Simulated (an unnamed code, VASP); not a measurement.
# CdH2O2: VASP beside the unnamed code

```
Cd H O
1.0
     3.50197    0.00000    0.00000
    -1.75099    3.03280    0.00000
     0.00000    0.00000    4.56918
Cd H O
1 2 2
Direct
  0.00000 0.00000 0.00000
  0.66667 0.33333 0.54687
  0.33333 0.66667 0.45313
  0.66667 0.33333 0.75821
  0.33333 0.66667 0.24179
```

Alike in both runs: task single point; functional r2SCAN; k mesh 12 × 12 × 6; no spin polarisation.

```csv
,VASP,unnamed code
version,VASP 6.6.1,unnamed code
potentials or method,"VASP PAW PBE potentials, release 64 (Cd, H, O)","plane waves, PAW"
plane-wave cutoff (eV),520,500
occupations,"gaussian, width 0.01 eV",fixed
valence electrons in the cell,26,34
```

```csv
,VASP,unnamed code,unnamed code less VASP
gap on the k mesh at the Fermi level (eV),2.27,2.31,+0.033
pressure (GPa),2.1,1.1,-1.01
"traceless stress, the component that is largest in VASP (GPa)",0.17,-0.31,-0.483
rms of the force components (eV/Å),0.037,0.036,-0.0006
```

VASP's potentials were made for PBE, not for r2SCAN. Atom by atom the forces differ by 0.068 eV/Å (rms over components). VASP's potentials hold 26 valence electrons a cell and the unnamed code's 34, so a difference there can come from the potentials and not from the codes.

Cost of the runs:

- unnamed code: 7.2 s of wall time on 4 threads of an Arm Neoverse N1, started by `dft run input.yaml --threads 4 --pin off --max-ram 5529MiB --backend cpu --events-out ev --progress --plain --runs-dir out`.

Each time is that of a single run on a shared host, so it is rough. A run may also have computed things that aren't shown. The unnamed code was a development build.
